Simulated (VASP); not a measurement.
Input of a VASP 6.6.1 run:

Contents of POSCAR:

```
TlSbO2
1.0
    1.7688980000      1.0212740000      6.5156340000
   -1.7688980000      1.0212740000      6.5156340000
    0.0000000000     -2.0425480000      6.5156340000
Tl Sb O
1 1 2
Direct
    0.9841493281     -0.0075398479      0.0262441178
    0.5286458113      0.5071239372      0.4717087256
    0.2444619860      0.2196504932      0.2228637996
    0.7733779352      0.7963374275      0.7592715018
```

File INCAR.step1:

```
SYSTEM = TlSbO2
ALGO = Normal
EDIFF = 1E-4
ENCUT = 520
GGA = PE
ISMEAR = -1
LASPH = .True.
LCHARG = .False.
LREAL = .False.
LWAVE = .True.
NBANDS = 23
NELM = 100
PREC = Accurate
SIGMA = 0.069
```

File INCAR.step2:

```
SYSTEM = TlSbO2
ALGO = Normal
EDIFF = 1E-7
ENCUT = 520
ISIF = 2
ISMEAR = -1
ISTART = 1
LASPH = .True.
LCHARG = .True.
LELF = .True.
LMIXTAU = .True.
LREAL = .False.
LVHAR = .True.
LWAVE = .False.
METAGGA = R2SCAN
NBANDS = 23
NELM = 100
PREC = Accurate
SIGMA = 0.069
```

The input KPOINTS:

```
k-points
0
Gamma
  4 4 4
  0 0 0
```

Potentials or basis: VASP PAW PBE potentials, release 64 (Tl_d, Sb, O).

Command:

```sh
$ cat potpaw_PBE.64/Tl_d/POTCAR potpaw_PBE.64/Sb/POTCAR potpaw_PBE.64/O/POTCAR > POTCAR
$ cp INCAR.step1 INCAR
$ mpirun -np 1 vasp_std > vasp.out
$ cp INCAR.step2 INCAR
$ mpirun -np 1 vasp_std > vasp.out
```

**Question.** What does it give for the pressure?

**Answer.** -1.9 GPa.

**Question.** Estimate the band gap on the k mesh.

**Answer.** Zero (band 15 reaches 6.45 eV, above the bottom of band 16 at 6.39 eV).

**Question.** Estimate the largest force.

**Answer.** 0.256 eV/Å.

Forces in eV/Å, atoms in the order of the input:
```
Tl   0.024  0.044  0.056
Sb   0.121  0.158 -0.116
O   -0.251 -0.027 -0.040
O    0.106 -0.176  0.099
```

Caveat: the k points lie up to 0.52 Å⁻¹ apart; the PAW data sets were made with another functional, which shifts forces and pressure a little; spin-orbit coupling is left out, which moves the levels of the heavy elements.

Cost: the r2SCAN single point behind this (4 atoms in its input) needed 7.5 min on one MPI rank of Intel Xeon 6975P-C (Granite Rapids). The host was shared, so the time is rough.
